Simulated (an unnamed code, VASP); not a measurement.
## Mo6CO: VASP beside the unnamed code

```
CELL_PARAMETERS angstrom
4.46954 0.00000 0.00000
-2.23477 3.87073 0.00000
0.00000 0.00000 22.25944
ATOMIC_POSITIONS crystal
Mo 0.66667 0.33333 0.17970
Mo 0.33333 0.66667 0.22069
Mo 0.00000 0.00000 0.26167
Mo 0.66667 0.33333 0.29901
Mo 0.33333 0.66667 0.33552
Mo 0.00000 0.00000 0.37105
C 0.16667 0.33333 0.46360
O 0.31651 0.63302 0.46360
```

Alike in both runs: task single point; functional PBE; k mesh 6 × 6 × 1; occupations gaussian, width 0.1 eV; no spin polarisation.

```csv
,VASP,unnamed code
version,VASP 6.6.1,unnamed code
potentials or method,"VASP PAW PBE potentials, release 64 (Mo_sv, C, O)","scalar-relativistic, plane waves, PAW"
plane-wave cutoff (eV),520,420
valence electrons in the cell,94,94
```

|  | VASP | unnamed code | unnamed code less VASP |
| --- | --- | --- | --- |
| gap on the k mesh at the Fermi level (eV) | 0.03 | 0.03 | 0.000 |
| least direct gap on the mesh (eV) | 0.05 | 0.05 | +0.001 |
| rms of the force components (eV/Å) | 0.750 | 0.669 | -0.0807 |

Atom by atom the forces differ by 0.232 eV/Å (rms over components).

Noted on VASP's run: the standard files for N, O and F lose accuracy on very short bonds.

Time and hardware:

- unnamed code: 4.2 s of wall time on 2 threads of an AMD EPYC 9R45 (Zen 5), started by `dft run input.yaml --threads 2 --pin off --max-ram 6144MiB --backend cpu --events-out ev --progress --plain --runs-dir out`.

Each run was timed once on a shared host, so it is rough. A time includes anything else that the run computed. The unnamed code was a development build. These times show the scale of the cost.
